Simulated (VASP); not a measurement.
The system is CaMg2.

```
Ca Mg
1.0
     6.00455    0.00000    0.00000
    -3.00228    5.20010    0.00000
     0.00000    0.00000    5.53480
Ca Mg
2 4
Direct
  0.33333 0.66667 0.50000
  0.66667 0.33333 0.50000
  0.69154 0.00000 0.00000
  0.00000 0.69154 0.00000
  0.30846 0.30846 0.00000
  0.00000 0.00000 0.50000
```

* Program: VASP 6.6.1
* Task: relaxation of volume and atoms at fixed shape
* Functional: LDA
* Potentials or basis: VASP PAW LDA potentials, release 64 (Ca_sv, Mg)
* Cutoff: 600 eV
* k mesh: 5 × 5 × 5
* Occupations: fermi-dirac, width 0.05 eV
* Spin: no spin polarisation

At the start: pressure -2.2 GPa; volume 28.80 Å³/atom.

Problem. Where does the relaxation end?

Solution. Over 6 steps the energy falls by 18.3 meV/atom and the volume is 26.38 Å³/atom (-8.4 %); space group P-62m (No. 189, to 0.1 Å) before and after.

The path:
| step | energy change (eV) | largest force (eV/Å) | pressure (GPa) | volume (Å³) |
| --- | --- | --- | --- | --- |
| 1 | 0.0000 | 0.0308 | -2.25 | 172.82 |
| 2 | -0.0968 | 0.0451 | -0.81 | 162.91 |
| 3 | -0.1086 | 0.0520 | -0.04 | 158.61 |
| 4 | -0.1086 | 0.0525 | 0.01 | 158.33 |
| 5 | -0.1090 | 0.0439 | 0.01 | 158.32 |
| 6 | -0.1098 | 0.0191 | 0.01 | 158.29 |

Final structure:
```
Ca Mg
1.0
     5.83128    0.00000    0.00000
    -2.91564    5.05004    0.00000
     0.00000    0.00000    5.37509
Ca Mg
2 4
Direct
  0.33333 0.66667 0.50000
  0.66667 0.33333 0.50000
  0.68926 0.00000 0.00000
  0.00000 0.68926 0.00000
  0.31074 0.31074 0.00000
  0.00000 0.00000 0.50000
```

Timing: the LDA cell relaxation behind this (6 atoms in its input) took 2.5 min on one MPI rank of Intel Xeon 8481C. The command was `mpirun -np 1 vasp_std > vasp.out`. The host was shared with other jobs, which can slow a run.
